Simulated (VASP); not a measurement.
A run of VASP 6.6.1 is set up as follows.

Contents of INCAR:

```
PREC = Accurate
ENCUT = 700
EDIFF = 1E-6
ISMEAR = 0
SIGMA = 0.05
LREAL = F
LASPH = T
NELM = 200
ALGO = Normal
ISIF = 2
LWAVE = F
LCHARG = F
ISPIN = 2
MAGMOM = 2 2 2 0 0 0
LORBIT = 11
LMAXMIX = 4
LDAU = T
LDAUTYPE = 2
LDAUL = 2 -1
LDAUU = 2 0
LDAUJ = 0 0
LDAUPRINT = 1
GGA = CA
NBANDS = 40
GGA_COMPAT = F
```

The input KPOINTS:

```
Automatic mesh
0
Gamma
  4 4 6
```

File POSCAR:

```
TaN
1.0
    5.1960001500      0.0000000000      0.0000000000
   -2.5980000800      4.4998681300      0.0000000000
    0.0000000000      0.0000000000      2.9109996000
Ta N
3 3
Direct
    0.3333333333      0.6666666667      0.5000000000
    0.6666666667      0.3333333333      0.5000000000
    0.0000000000      0.0000000000      0.0000000000
    0.3928500000      0.0000000000      0.0000000000
    0.6071500000      0.6071500000      0.0000000000
    0.0000000000      0.3928500000      0.0000000000
```

Potentials or basis: VASP PAW LDA potentials, release 64 (Ta_sv_GW, N).

Command:

```sh
$ cat potpaw_LDA.64/Ta_sv_GW/POTCAR potpaw_LDA.64/N/POTCAR > POTCAR
$ mpirun -np 1 vasp_std > vasp.out
```

Problem. What does it give for the net moment?

Solution. 0.00 μB per cell.

Problem. Estimate the largest force.

Solution. 0.096 eV/Å.

Stress tensor (GPa, compression positive):
```
-2.60  0.00  0.00
 0.00 -2.60  0.00
 0.00  0.00 -3.62
```

Run time: the LDA+U single point behind this (6 atoms in its input) took 3.2 min of wall time on one MPI rank of AMD EPYC 7R13 (Zen 3). The host was shared, so the time is rough.
